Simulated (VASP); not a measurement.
# TaRu (Pm-3m) in VASP: a series of runs

The runs below take TaRu through single point, with LDA.

All numbers are computed with VASP 6.6.1; they aren't measurements. Logs are shortened: lines on timing, memory, paths and dates and some standing lists are left out, and cuts for length are marked.

## (1) The cell of the first run

Symmetry: Pm-3m, No. 221, cubic system. Conventional cell: a = 3.119 Å, b = 3.119 Å, c = 3.119 Å, α = 90.00°, β = 90.00°, γ = 90.00°. Ta (site symmetry m-3m) has 8 Ru at 2.70 Å and 6 Ta at 3.12 Å within 3.6 Å. Within 3.6 Å of Ru (site symmetry m-3m) lie 8 Ta at 2.70 Å and 6 Ru at 3.12 Å.

## (2) Single point, LDA, non-collinear spin, zero start, spin-orbit coupling

INCAR reads:

```
PREC = Accurate
ENCUT = 560
EDIFF = 1E-6
ISMEAR = -1
SIGMA = 0.05
LREAL = F
LASPH = T
NELM = 200
ALGO = Normal
ISIF = 2
LWAVE = F
LCHARG = F
MAGMOM = 0 0 0 0 0 0
LORBIT = 11
LSORBIT = T
GGA_COMPAT = F
LORBMOM = T
LMAXMIX = 4
NBANDS = 41
```

KPOINTS reads:

```
Automatic mesh
0
Gamma
  10 10 10
```

POSCAR reads:

```
TaRu
1.0
    3.1187681422      0.0000000000      0.0000000000
    0.0000000000      3.1187681422      0.0000000000
    0.0000000000      0.0000000000      3.1187681422
Ta Ru
1 1
Direct
    0.5000000000      0.5000000000      0.5000000000
    0.0000000000      0.0000000000      0.0000000000
```

Potentials or basis: VASP PAW LDA potentials, release 64 (Ta_sv_GW, Ru_sv).

Run with:

```console
cat potpaw_LDA.64/Ta_sv_GW/POTCAR potpaw_LDA.64/Ru_sv/POTCAR > POTCAR
mpirun -np 1 vasp_ncl > vasp.out
```

OUTCAR:

```text
PREC = Accurate
   ENCUT = 560
   EDIFF = 1E-6
   ISMEAR = -1
   LREAL = F
   LASPH = T
   NELM = 200
   ISIF = 2
   LORBIT = 11
   LSORBIT = T

 ion  position               nearest neighbor table
   1  0.500  0.500  0.500-   2 2.70   2 2.70   2 2.70   2 2.70   2 2.70   2 2.70   2 2.70   2 2.70

   2  0.000  0.000  0.000-   1 2.70   1 2.70   1 2.70   1 2.70   1 2.70   1 2.70   1 2.70   1 2.70

  LATTYP: Found a simple cubic cell.
 ALAT       =     3.1187681422

  Lattice vectors:

 A1 = (   3.1187681422,   0.0000000000,   0.0000000000)
 A2 = (   0.0000000000,   3.1187681422,   0.0000000000)
 A3 = (   0.0000000000,   0.0000000000,   3.1187681422)

Analysis of symmetry for initial positions (statically):
=====================================================================
 Subroutine PRICEL returns:
 Original cell was already a primitive cell.

 Routine SETGRP: Setting up the symmetry group for a
 simple cubic supercell.

 Subroutine GETGRP returns: Found 48 space group operations
 (whereof 48 operations were pure point group operations)
 out of a pool of 48 trial point group operations.

The static configuration has the point symmetry O_h .

Analysis of symmetry for dynamics (positions and initial velocities):
=====================================================================
 Subroutine PRICEL returns:
 Original cell was already a primitive cell.

 Routine SETGRP: Setting up the symmetry group for a
 simple cubic supercell.

 Subroutine GETGRP returns: Found 48 space group operations
 (whereof 48 operations were pure point group operations)
 out of a pool of 48 trial point group operations.

The dynamic configuration has the point symmetry O_h .

Analysis of structural, dynamic, and magnetic symmetry:
=====================================================================
 Subroutine PRICEL returns:
 Original cell was already a primitive cell.

 Routine SETGRP: Setting up the symmetry group for a
 simple cubic supercell.

 Subroutine GETGRP returns: Found 48 space group operations
 (whereof 48 operations were pure point group operations)
 out of a pool of 48 trial point group operations.

The overall configuration has the point symmetry O_h .

 Subroutine INISYM returns: Found 48 space group operations
 (whereof 48 operations are pure point group operations),
 and found     1 'primitive' translations

----------------------------------------------------------------------------------------

                                     Primitive cell

  volume of cell :      30.3354

  direct lattice vectors                    reciprocal lattice vectors
     3.118768142  0.000000000  0.000000000     0.320639417  0.000000000  0.000000000
     0.000000000  3.118768142  0.000000000     0.000000000  0.320639417  0.000000000
     0.000000000  0.000000000  3.118768142     0.000000000  0.000000000  0.320639417

  length of vectors
     3.118768142  3.118768142  3.118768142     0.320639417  0.320639417  0.320639417

  position of ions in fractional coordinates (direct lattice)
     0.500000000  0.500000000  0.500000000
     0.000000000  0.000000000  0.000000000

  ion indices of the primitive-cell ions
   primitive index   ion index
                 1           1
                 2           2

----------------------------------------------------------------------------------------

 KPOINTS: Automatic mesh

Automatic generation of k-mesh.
 Grid dimensions read from file:
 generate k-points for:   10   10   10

 Generating k-lattice:

  Cartesian coordinates                     Fractional coordinates (reciprocal lattice)
     0.032063942  0.000000000  0.000000000     0.100000000  0.000000000  0.000000000
[... 105 lines left out ...]
  ext. energy  EPLUGINS =         0.00000000
  ---------------------------------------------------
  free energy    TOTEN  =       -28.12644287 eV

  energy without entropy =      -28.10118444  energy(sigma->0) =      -28.11381366

 E-fermi :  13.8747     XC(G=0): -14.0523

 val. band max:       13.8736701414   @ k =   0.5000   0.4000   0.4000
 cond. band min:      13.8816859199   @ k =   0.5000   0.4000   0.1000
 fundamental gap:      0.0080157785
 Fermi energy:        13.8747063970

 k-point     1 :       0.0000    0.0000    0.0000
  band No.  band energies     occupation
      1     -58.9867      1.00000
      2     -58.9867      1.00000
      3     -54.3028      1.00000
      4     -54.3028      1.00000
      5     -31.4320      1.00000
      6     -31.4320      1.00000
[... 1045 lines left out ...]
     40      20.1011      0.00000
     41      25.8727      0.00000

 [... further k-points ...]

------------------------ aborting loop because EDIFF is reached ----------------------------------------

  FORCE on cell =-STRESS in cart. coord.  units (eV):
  Direction    XX          YY          ZZ          XY          YZ          ZX
  --------------------------------------------------------------------------------------
  -------------------------------------------------------------------------------------
  Total        0.0838018      0.0838018      0.0838018     -0.0000000      0.0000000      0.0000000
  in kB        4.4260350      4.4260350      4.4260350     -0.0000000      0.0000000      0.0000000
  external PRESSURE =       4.4260350 kB  Pullay stress =       0.0000000 kB

 VOLUME and BASIS-vectors are now :
 -----------------------------------------------------------------------------
  energy-cutoff  :      560.00
  volume of cell :       30.34
      direct lattice vectors                 reciprocal lattice vectors
     3.118768142  0.000000000  0.000000000     0.320639417  0.000000000  0.000000000
     0.000000000  3.118768142  0.000000000     0.000000000  0.320639417  0.000000000
     0.000000000  0.000000000  3.118768142     0.000000000  0.000000000  0.320639417

 POSITION                                       TOTAL-FORCE (eV/Angst)
 -----------------------------------------------------------------------------------
      1.55938      1.55938      1.55938         0.000000      0.000000      0.000000
      0.00000      0.00000      0.00000         0.000000      0.000000      0.000000
 -----------------------------------------------------------------------------------
    total drift:                                0.000000     -0.000000     -0.000000

  FREE ENERGIE OF THE ION-ELECTRON SYSTEM (eV)
  ---------------------------------------------------
  free  energy   TOTEN  =       -28.1264428735 eV

  energy  without entropy=      -28.1011844427  energy(sigma->0) =      -28.11381366

 orbital moment (x)

 # of ion     p       d       f       tot
 ------------------------------------------------
  1         0.000  -0.000   0.000  -0.000
  2         0.000   0.000   0.000   0.000
 ------------------------------------------------
            0.000   0.000   0.000   0.000

 orbital moment (y)

 # of ion     p       d       f       tot
 ------------------------------------------------
  1         0.000   0.000  -0.000   0.000
  2         0.000  -0.000   0.000  -0.000
 ------------------------------------------------
            0.000  -0.000  -0.000  -0.000

 orbital moment (z)

 # of ion     p       d       f       tot
 ------------------------------------------------
  1         0.000   0.000   0.000   0.000
  2         0.000   0.000   0.000   0.000
 ------------------------------------------------
            0.000   0.000   0.000   0.000

 Spin-Orbit-Coupling matrix elements

 Ion:    1  E_soc:     -2.9177699
 l=   1
     0.0000000    -0.4648692    -0.4648692
    -0.4648692     0.0000000    -0.4648692
    -0.4648692    -0.4648692     0.0000000
 l=   2
     0.0000000    -0.0044618     0.0000000    -0.0044618    -0.0169687
    -0.0044618     0.0000000    -0.0127265    -0.0044618    -0.0042422
     0.0000000    -0.0127265     0.0000000    -0.0127265     0.0000000
    -0.0044618    -0.0044618    -0.0127265     0.0000000    -0.0042422
    -0.0169687    -0.0042422     0.0000000    -0.0042422     0.0000000
 l=   3
     0.0000000     0.0000002     0.0000000     0.0000000     0.0000000    -0.0000002     0.0000058
     0.0000002     0.0000000     0.0000003     0.0000000     0.0000003     0.0000005     0.0000002
     0.0000000     0.0000003     0.0000000     0.0000052    -0.0000017    -0.0000009     0.0000000
     0.0000000     0.0000000     0.0000052     0.0000000     0.0000052     0.0000000     0.0000000
     0.0000000     0.0000003    -0.0000017     0.0000052     0.0000000    -0.0000009     0.0000000
    -0.0000002     0.0000005    -0.0000009     0.0000000    -0.0000009     0.0000000    -0.0000002
     0.0000058     0.0000002     0.0000000     0.0000000     0.0000000    -0.0000002     0.0000000

 Ion:    2  E_soc:     -0.3085509
 l=   1
     0.0000000    -0.0402594    -0.0402594
    -0.0402594     0.0000000    -0.0402594
    -0.0402594    -0.0402594     0.0000000
 l=   2
     0.0000000    -0.0019724     0.0000000    -0.0019724    -0.0091933
    -0.0019724     0.0000000    -0.0068950    -0.0019724    -0.0022983
     0.0000000    -0.0068950     0.0000000    -0.0068950     0.0000000
    -0.0019724    -0.0019724    -0.0068950     0.0000000    -0.0022983
    -0.0091933    -0.0022983     0.0000000    -0.0022983     0.0000000
 l=   3
     0.0000000     0.0000000     0.0000000     0.0000000     0.0000000     0.0000000     0.0000000
     0.0000000     0.0000000     0.0000000     0.0000000     0.0000000     0.0000000     0.0000000
     0.0000000     0.0000000     0.0000000     0.0000000     0.0000000     0.0000000     0.0000000
     0.0000000     0.0000000     0.0000000     0.0000000     0.0000000     0.0000000     0.0000000
     0.0000000     0.0000000     0.0000000     0.0000000     0.0000000     0.0000000     0.0000000
     0.0000000     0.0000000     0.0000000     0.0000000     0.0000000     0.0000000     0.0000000
     0.0000000     0.0000000     0.0000000     0.0000000     0.0000000     0.0000000     0.0000000

 total charge

# of ion       s       p       d       f       tot
--------------------------------------------------
    1        3.612   6.036   2.299   0.061  12.008
    2        2.231   6.092   5.428   0.000  13.751
--------------------------------------------------
tot          5.843  12.128   7.728   0.061  25.759

 magnetization (x)

# of ion       s       p       d       f       tot
--------------------------------------------------
    1       -0.000  -0.000  -0.000   0.000  -0.000
    2        0.000  -0.000   0.000   0.000   0.000
--------------------------------------------------
tot         -0.000  -0.000   0.000   0.000  -0.000

 magnetization (y)

# of ion       s       p       d       f       tot
--------------------------------------------------
    1        0.000   0.000   0.000  -0.000   0.000
    2        0.000  -0.000   0.000   0.000   0.000
--------------------------------------------------
tot          0.000  -0.000   0.000  -0.000   0.000

 magnetization (z)

# of ion       s       p       d       f       tot
--------------------------------------------------
    1       -0.000  -0.000   0.000  -0.000  -0.000
    2       -0.000  -0.000  -0.000   0.000  -0.000
--------------------------------------------------
tot         -0.000  -0.000  -0.000  -0.000  -0.000
```

Wall time 2 min (1 thread of Intel Xeon Platinum 8488C (Sapphire Rapids), shared host); peak memory 0.26 GiB.

What came out:

| Property | Result |
| --- | --- |
| Free energy | -28.1264 eV |
| Pressure | 0.4 GPa |
| Net moment | 0.00 μB per cell |
| Valence electrons inside the program's atomic spheres | Ta 12.01; Ru 13.75 |

Moments on the atoms (μB; x, y, z):
```
Ta  0.00 0.00 0.00
Ru  0.00 0.00 0.00
```

## (3) Single point, LDA

INCAR reads:

```
SYSTEM = TaRu
PREC = Accurate ; ENCUT = 500
EDIFF = 1E-6 ; ISMEAR = -1
SIGMA = 0.05 ; LREAL = .FALSE.
LASPH = .TRUE. ; NELM = 120
ALGO = Normal ; ISIF = 2
LWAVE = .FALSE. ; LCHARG = .TRUE.
GGA = CA ; LELF = .TRUE.
LVHAR = .TRUE. ; NBANDS = 20
GGA_COMPAT = .FALSE.
```

KPOINTS reads:

```
Automatic mesh
0
G
  10 10 10
  0 0 0
```

POSCAR is that of step 2.

Potentials or basis: VASP PAW LDA potentials, release 64 (Ta_pv, Ru_pv).

Run with:

```console
cat potpaw_LDA.64/Ta_pv/POTCAR potpaw_LDA.64/Ru_pv/POTCAR > POTCAR
mpirun -np 1 vasp_std > vasp.out
```

Wall time 34 s (1 thread of Intel Xeon 8481C, shared host); peak memory 0.15 GiB.

It converged, with:

```yaml
Free_energy: -24.0117 eV
Pressure: 1.1 GPa
Band_gap_on_the_k_mesh: zero (an odd number of electrons rules out a gap without spin polarisation)
```

Levels at points of the mesh, in eV from the Fermi level:
```
           k point  band 10  band 11  band 12  band 13  band 14  band 15
(0.00, 0.00, 0.00)    -2.54    -2.54    -2.54     1.03     1.03     4.33
(0.50, 0.00, 0.00)    -2.63    -2.50    -2.50    -1.47    -0.10    -0.10
(0.50, 0.50, 0.00)    -4.38    -0.38     0.10     0.75     0.75     1.70
(0.50, 0.50, 0.50)    -3.15    -3.15    -3.15    -0.29    -0.29     4.50
```

Caveat: spin-orbit coupling is left out, which moves the levels of the heavy elements.
